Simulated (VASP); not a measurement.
Set up this calculation in VASP 6.6.1, as the native input.

```yaml
Task: single point
Functional: LDA
Potentials_or_basis: VASP PAW LDA potentials, release 64 (Ge_d)
Cutoff: 500 eV
k_mesh: 6 × 6 × 6
Occupations: gaussian, width 0.01 eV
Spin: no spin polarisation
Dipole_correction: no
Further_INCAR_settings: ALGO = Normal; EDIFF = 1e-06; NBANDS = 21
```

The structure of Ge lies in POSCAR:

```
Ge
1.0
    0.0000000000      2.8289100000      2.8289100000
    2.8289100000      0.0000000000      2.8289100000
    2.8289100000      2.8289100000      0.0000000000
Ge
2
Direct
    0.0017674652     -0.0017674652      0.0017674652
    0.2500000000      0.2500000000      0.2500000000
```

The input as run:

INCAR

```
SYSTEM = Ge
PREC = Accurate
ENCUT = 500
EDIFF = 1E-6
ISMEAR = 0
SIGMA = 0.01
LREAL = .FALSE.
LASPH = .TRUE.
NELM = 120
ALGO = Normal
ISIF = 2
LWAVE = .FALSE.
LCHARG = .TRUE.
GGA = CA
LELF = .TRUE.
LVHAR = .TRUE.
NBANDS = 21
GGA_COMPAT = .FALSE.
```

KPOINTS

```
Automatic mesh
0
G
  6 6 6
  0 0 0
```

Potentials or basis: VASP PAW LDA potentials, release 64 (Ge_d).

Command:

```bash
$ cat potpaw_LDA.64/Ge_d/POTCAR > POTCAR
$ mpirun -np 1 vasp_std > vasp.out
```

It gave:

```yaml
Pressure: -1.1 GPa
Largest_force: 0.071 eV/Å
Band_gap_on_the_k_mesh: 0.04 eV
```

It took 29 s on 1 thread of Intel Xeon 8481C, with other jobs on the host, peak memory 0.16 GiB.
